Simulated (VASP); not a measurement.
# SrBeSb (P6_3/mmc) in VASP: single point with r2SCAN

Aim: the single point of SrBeSb with r2SCAN.

All numbers are computed with VASP 6.6.1; they aren't measurements. Logs are shortened: lines on timing, memory, paths and dates and some standing lists are left out, and cuts for length are marked.

### Step 1. The cell of the first run

Symmetry: P6_3/mmc, No. 194, hexagonal system. The conventional cell has a = 4.217 Å, b = 4.217 Å, c = 9.675 Å, α = 90.00°, β = 90.00°, γ = 120.00°. Sb (site symmetry -6m2) has 3 Be at 2.43 Å within 3.2 Å. Within 3.2 Å of Be (site symmetry -6m2) lie 3 Sb at 2.43 Å. Sr (site symmetry -3m) has 6 Sb at 3.43 Å and 6 Be at 3.43 Å and 6 Sr at 4.22 Å within 4.5 Å.

### Step 2. Single point, r2SCAN

Input file POSCAR:

```
SrBeSb
1.0
    4.2171764832     -0.0000002751      0.0000000000
   -2.1085880034      3.6521821043      0.0000000000
    0.0000000000      0.0000000000      9.6748093417
Sb Be Sr
2 2 2
Direct
    0.3333333333      0.6666666667      0.2500000000
    0.6666666667      0.3333333333      0.7500000000
    0.3333333333      0.6666666667      0.7500000000
    0.6666666667      0.3333333333      0.2500000000
    0.0000000000      0.0000000000      0.0000000000
    0.0000000000      0.0000000000      0.5000000000
```

Input file INCAR.step1:

```
ALGO = Normal
EDIFF = 1E-5
ENCUT = 660
GGA = PE
GGA_COMPAT = False
ISMEAR = 0
LASPH = True
LCHARG = False
LREAL = False
LWAVE = True
NBANDS = 26
NELM = 120
PREC = Accurate
SIGMA = 0.0484
```

Input file INCAR.step2:

```
ALGO = Normal
EDIFF = 1E-6
ENCUT = 660
GGA_COMPAT = False
ISIF = 2
ISMEAR = 0
ISTART = 1
LASPH = True
LCHARG = False
LMIXTAU = True
LREAL = False
LWAVE = False
METAGGA = R2SCAN
NBANDS = 26
NELM = 120
PREC = Accurate
SIGMA = 0.0484
```

Input file KPOINTS:

```
k-points
0
Gamma
  7 7 3
```

Potentials or basis: VASP PAW PBE potentials, release 64 (Sb, Be, Sr_sv).

Started as:

```bash
cat potpaw_PBE.64/Sb/POTCAR potpaw_PBE.64/Be/POTCAR potpaw_PBE.64/Sr_sv/POTCAR > POTCAR
cp INCAR.step1 INCAR
mpirun -np 1 vasp_std > vasp.out
cp INCAR.step2 INCAR
mpirun -np 1 vasp_std > vasp.out
```

OUTCAR:

```text
EDIFF = 1E-6
   ENCUT = 660
   ISIF = 2
   ISMEAR = 0
   ISTART = 1
   LASPH = True
   LREAL = False
   METAGGA = R2SCAN
   NELM = 120
   PREC = Accurate

 ion  position               nearest neighbor table
   1  0.333  0.667  0.250-   4 2.43   4 2.43   4 2.43   6 3.43   5 3.43   6 3.43   5 3.43   6 3.43
                             5 3.43
   2  0.667  0.333  0.750-   3 2.43   3 2.43   3 2.43   6 3.43   5 3.43   5 3.43   6 3.43   5 3.43
                             6 3.43
   3  0.333  0.667  0.750-   2 2.43   2 2.43   2 2.43   6 3.43   5 3.43   6 3.43   5 3.43   6 3.43
                             5 3.43
   4  0.667  0.333  0.250-   1 2.43   1 2.43   1 2.43   6 3.43   5 3.43   5 3.43   6 3.43   5 3.43
                             6 3.43
   5  0.000  0.000  0.000-   1 3.43   2 3.43   3 3.43   4 3.43   2 3.43   4 3.43   1 3.43   3 3.43
                             2 3.43   4 3.43   1 3.43   3 3.43   6 4.84   6 4.84
   6  0.000  0.000  0.500-   1 3.43   2 3.43   3 3.43   4 3.43   2 3.43   4 3.43   1 3.43   3 3.43
                             2 3.43   4 3.43   1 3.43   3 3.43   5 4.84   5 4.84

  LATTYP: Found a hexagonal cell.
 ALAT       =     4.2171764832
 C/A-ratio  =     2.2941438141

  Lattice vectors:

 A1 = (   4.2171764832,  -0.0000002751,   0.0000000000)
 A2 = (  -2.1085880034,   3.6521821043,   0.0000000000)
 A3 = (   0.0000000000,   0.0000000000,   9.6748093417)

Analysis of symmetry for initial positions (statically):
=====================================================================
 Subroutine PRICEL returns:
 Original cell was already a primitive cell.

 Routine SETGRP: Setting up the symmetry group for a
 hexagonal supercell.

 Subroutine GETGRP returns: Found 24 space group operations
 (whereof 12 operations were pure point group operations)
 out of a pool of 24 trial point group operations.

The static configuration has the point symmetry D_3d.
 The point group associated with its full space group is D_6h.

Analysis of symmetry for dynamics (positions and initial velocities):
=====================================================================
 Subroutine PRICEL returns:
 Original cell was already a primitive cell.

 Routine SETGRP: Setting up the symmetry group for a
 hexagonal supercell.

 Subroutine GETGRP returns: Found 24 space group operations
 (whereof 12 operations were pure point group operations)
 out of a pool of 24 trial point group operations.

The dynamic configuration has the point symmetry D_3d.
 The point group associated with its full space group is D_6h.

 Subroutine INISYM returns: Found 24 space group operations
 (whereof 12 operations are pure point group operations),
 and found     1 'primitive' translations

----------------------------------------------------------------------------------------

                                     Primitive cell

  volume of cell :     149.0104

  direct lattice vectors                    reciprocal lattice vectors
     4.217176483 -0.000000275  0.000000000     0.237125489  0.136904445  0.000000000
    -2.108588003  3.652182104  0.000000000     0.000000018  0.273808920  0.000000000
     0.000000000  0.000000000  9.674809342     0.000000000  0.000000000  0.103361210

  length of vectors
     4.217176483  4.217176483  9.674809342     0.273808920  0.273808920  0.103361210

  position of ions in fractional coordinates (direct lattice)
     0.333333333  0.666666667  0.250000000
     0.666666667  0.333333333  0.750000000
     0.333333333  0.666666667  0.750000000
     0.666666667  0.333333333  0.250000000
     0.000000000  0.000000000  0.000000000
     0.000000000  0.000000000  0.500000000

  ion indices of the primitive-cell ions
   primitive index   ion index
                 1           1
                 2           2
                 3           3
                 4           4
                 5           5
                 6           6

----------------------------------------------------------------------------------------

 KPOINTS: k-points

Automatic generation of k-mesh.
 Grid dimensions read from file:
 generate k-points for:    7    7    3

 Generating k-lattice:

  Cartesian coordinates                     Fractional coordinates (reciprocal lattice)
     0.033875070  0.019557778  0.000000000     0.142857143  0.000000000  0.000000000
     0.000000003  0.039115560  0.000000000     0.000000000  0.142857143  0.000000000
     0.000000000  0.000000000  0.034453737     0.000000000  0.000000000  0.333333333

  Length of vectors
     0.039115560  0.039115560  0.034453737

  Shift w.r.t. Gamma in fractional coordinates (k-lattice)
     0.000000000  0.000000000  0.000000000

 Subroutine IBZKPT returns following result:
 ===========================================

 Found     16 irreducible k-points:

 Following reciprocal coordinates:
            Coordinates               Weight
  0.000000  0.000000  0.000000      1.000000
  0.142857  0.000000  0.000000      6.000000
  0.285714 -0.000000  0.000000      6.000000
  0.428571  0.000000  0.000000      6.000000
  0.142857  0.142857  0.000000      6.000000
  0.285714  0.142857  0.000000     12.000000
[... 8 lines left out ...]
  0.428571  0.142857  0.333333     12.000000
  0.285714  0.285714  0.333333     12.000000
   k-points           NKPTS =     16   k-points in BZ     NKDIM =     16   number of bands    NBANDS=     26
   number of dos      NEDOS =    301   number of ions     NIONS =      6
   total plane-waves  NPLWV = 108864
   dimension x,y,z NGX =    36 NGY =   36 NGZ =   84
   dimension x,y,z NGXF=    72 NGYF=   72 NGZF=  168
   ions per type =               2   2   2
   NGX,Y,Z   is equivalent  to a cutoff of  14.19, 14.19, 14.43 a.u.
   NGXF,Y,Z  is equivalent  to a cutoff of  28.38, 28.38, 28.87 a.u.
 SYSTEM =  unknown system
   PREC   = accura    normal or accurate (medium, high low for compatibility)
   ISTART =      1    job   : 0-new  1-cont  2-samecut
   ICHARG =      0    charge: 1-file 2-atom 10-const
   ISPIN  =      1    spin polarized calculation?
   LNONCOLLINEAR =      F non collinear calculations
   LSORBIT =      F    spin-orbit coupling
   LASPH  =      T    aspherical Exc in radial PAW
   ENCUT  =  660.0 eV  48.51 Ry    6.96 a.u.   8.83  8.83 20.27*2*pi/ulx,y,z
   NELM   =    120;   NELMIN=  2; NELMDL=  0     # of ELM steps
   EDIFF  = 0.1E-05   stopping-criterion for ELM
   LREAL  =      F    real-space projection
   EDIFFG = 0.1E-04   stopping-criterion for IOM
   NSW    =      0    number of steps for IOM
   IBRION =     -1    ionic relax: 0-MD 1-quasi-New 2-CG
   NFREE  =      0    steps in history (QN), initial steepest desc. (CG)
   ISIF   =      2    stress and relaxation
   ISYM   =      2    0-nonsym 1-usesym 2-fastsym
   POTIM  = 0.5000    time-step for ionic-motion
   TEBEG  =    0.0;   TEEND  =   0.0 temperature during run
   PSTRESS=    0.0 pullay stress
   NELECT =      34.0000    total number of electrons
   NUPDOWN=      -1.0000    fix difference up-down
   EMIN   =  10.00;   EMAX   =-10.00  energy-range for DOS
   EFERMI =   0.00;   METHOD = LEGACY
   ISMEAR =     0;   SIGMA  =   0.05  broadening in eV -4-tet -1-fermi 0-gaus
   EFERMI_NEDOS =   21; number of points for ismear=-14 and -15
   IALGO  =     38    algorithm
   IMIX   =      4    mixing-type and parameters
     AMIX     =   0.40;   BMIX     =  1.00
     AMIX_MAG =   1.60;   BMIX_MAG =  1.00
  volume/ion in A,a.u.               =      24.84       167.60
  Fermi-wavevector in a.u.,A,eV,Ry     =   1.000374  1.890432 13.615997  1.000748
  Thomas-Fermi vector in A             =   2.132726
   LORBIT       =      0    0 simple, 1 ext, 2 COOP (PROOUT), +10 PAW based schemes
   METAGGA = R2SCAN    functional components
   LHFCALC =     F    Hartree Fock is set to
   AEXX    =    0.0000 exact exchange contribution
   IVDW    =     0    specifies the selected vdW correction
   LEPSILON=     F    determine dielectric tensor
   LRPA    =     F    only Hartree local field effects (RPA)
 non-spin polarized calculation
 Gauss-broadening in eV      SIGMA  =   0.05
  energy-cutoff  :      660.00
  volume of cell :      149.01
 maximum number of plane-waves:      5752
 NGX is ok and might be reduce to    36

 number of electron      33.9999999 magnetization

 Free energy of the ion-electron system (eV)
  ---------------------------------------------------
  ext. energy  EPLUGINS =         0.00000000
  ---------------------------------------------------
  free energy    TOTEN  =       -93.79203759 eV

  energy without entropy =      -93.79079390  energy(sigma->0) =      -93.79141575

 E-fermi :   5.4697     XC(G=0):  -9.7184

 val. band max:        5.3548721905   @ k =   0.2857   0.2857   0.0000
 cond. band min:       5.4886785464   @ k =   0.2857  -0.0000   0.0000
 fundamental gap:      0.1338063559
 Fermi energy:         5.4697447707

 k-point     1 :       0.0000    0.0000    0.0000
  band No.  band energies     occupation
      1     -31.9000      2.00000
      2     -31.8987      2.00000
      3     -13.4772      2.00000
      4     -13.3878      2.00000
      5     -13.2313      2.00000
      6     -13.2313      2.00000
[... 18 lines left out ...]
     25       8.3054      0.00000
     26       8.3125      0.00000

 k-point     2 :       0.1429    0.0000    0.0000
  band No.  band energies     occupation
      1     -31.8976      2.00000
      2     -31.8963      2.00000
      3     -13.4622      2.00000
      4     -13.3796      2.00000
      5     -13.2731      2.00000
      6     -13.2647      2.00000
[... 18 lines left out ...]
     25       8.6799      0.00000
     26       9.0479      0.00000

 k-point     3 :       0.2857   -0.0000    0.0000
  band No.  band energies     occupation
      1     -31.8923      2.00000
      2     -31.8911      2.00000
      3     -13.4287      2.00000
      4     -13.3640      2.00000
      5     -13.3614      2.00000
      6     -13.3480      2.00000
[... 340 lines left out ...]
 k-point    15 :       0.4286    0.1429    0.3333
  band No.  band energies     occupation
      1     -31.8866      2.00000
      2     -31.8860      2.00000
      3     -13.4266      2.00000
      4     -13.4159      2.00000
      5     -13.3806      2.00000
      6     -13.3550      2.00000
[... 18 lines left out ...]
     25       9.8758      0.00000
     26      10.4422      0.00000

 k-point    16 :       0.2857    0.2857    0.3333
  band No.  band energies     occupation
      1     -31.8861      2.00000
      2     -31.8855      2.00000
      3     -13.3974      2.00000
      4     -13.3885      2.00000
      5     -13.3779      2.00000
      6     -13.3530      2.00000
[... 18 lines left out ...]
     25       9.9553      0.00000
     26      10.0765      0.00000

------------------------ aborting loop because EDIFF is reached ----------------------------------------

  FORCE on cell =-STRESS in cart. coord.  units (eV):
  Direction    XX          YY          ZZ          XY          YZ          ZX
  --------------------------------------------------------------------------------------
  -------------------------------------------------------------------------------------
  Total        0.2986697      0.2986697      0.1105533     -0.0000000     -0.0000000      0.0000000
  in kB        3.2113312      3.2113312      1.1886825     -0.0000000     -0.0000000      0.0000000
  external PRESSURE =       2.5371150 kB  Pullay stress =       0.0000000 kB

 VOLUME and BASIS-vectors are now :
 -----------------------------------------------------------------------------
  energy-cutoff  :      660.00
  volume of cell :      149.01
      direct lattice vectors                 reciprocal lattice vectors
     4.217176483 -0.000000275  0.000000000     0.237125489  0.136904445  0.000000000
    -2.108588003  3.652182104  0.000000000     0.000000018  0.273808920  0.000000000
     0.000000000  0.000000000  9.674809342     0.000000000  0.000000000  0.103361210

 POSITION                                       TOTAL-FORCE (eV/Angst)
 -----------------------------------------------------------------------------------
      0.00000      2.43479      2.41870         0.000000     -0.000000      0.000000
      2.10859      1.21739      7.25611        -0.000000      0.000000      0.000000
      0.00000      2.43479      7.25611         0.000000      0.000000      0.000000
      2.10859      1.21739      2.41870        -0.000000     -0.000000      0.000000
      0.00000      0.00000      0.00000         0.000000     -0.000000      0.000000
      0.00000      0.00000      4.83740         0.000000     -0.000000      0.000000
 -----------------------------------------------------------------------------------
    total drift:                                0.000000     -0.000000      0.000000

  FREE ENERGIE OF THE ION-ELECTRON SYSTEM (eV)
  ---------------------------------------------------
  free  energy   TOTEN  =       -93.7920375938 eV

  energy  without entropy=      -93.7907939001  energy(sigma->0) =      -93.79141575
```

Wall time 6.1 min (1 thread of Intel Xeon 8481C, shared host); peak memory 0.41 GiB.

What came out:

```
Free energy            : -93.7920 eV
Pressure               : 0.3 GPa
Band gap on the k mesh : zero (bands 17 and 18 overlap by 0.95 eV)
```

Caveat: the PAW data sets were made with another functional, which shifts forces and pressure a little; spin-orbit coupling is left out, which moves the levels of the heavy elements.

The gap in the log of VASP goes by the Fermi energy; the results here count the filled bands.